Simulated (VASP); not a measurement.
Here is a VASP 6.6.1 calculation.

The input INCAR:

```
SYSTEM = MgSe
PREC = Accurate
ENCUT = 600
EDIFF = 1E-6
ISMEAR = 0
SIGMA = 0.01
LREAL = .FALSE.
LASPH = .TRUE.
NELM = 120
ALGO = Normal
ISIF = 2
LWAVE = .FALSE.
LCHARG = .FALSE.
GGA = PS
NBANDS = 11
GGA_COMPAT = .FALSE.
```

File KPOINTS:

```
Automatic mesh
0
G
  6 6 6
  0 0 0
```

The input POSCAR:

```
MgSe
1.0
    0.0000000000      2.9388459905      3.0100674505
    2.9388459905      0.0000000000      3.0100674505
    2.9388459905      2.9388459905      0.0000000000
Mg Se
1 1
Direct
    0.0000000000      0.0000000000      0.0000000000
    0.2500000000      0.2500000000      0.2500000000
```

Potentials or basis: VASP PAW PBE potentials, release 64 (Mg, Se).

Launch:

```sh
$ cat potpaw_PBE.64/Mg/POTCAR potpaw_PBE.64/Se/POTCAR > POTCAR
$ mpirun -np 1 vasp_std > vasp.out
```

Question: What does it give for the pressure?

Answer: 0.3 GPa.

Question: Estimate the band gap on the k mesh.

Answer: 2.52 eV, direct.

Stress tensor (GPa, compression positive):
```
0.43 0.00 0.00
0.00 0.43 0.00
0.00 0.00 0.01
```

Caveat: the PAW data sets were made with another functional, which shifts forces and pressure a little. Expect the measured gap to be larger: semilocal functionals such as PBEsol lack the derivative discontinuity.

The PBEsol single point behind this (2 atoms in its input) took 22 s (wall time) on one MPI rank of Intel Xeon 6975P-C. The host was shared, so the time is rough.
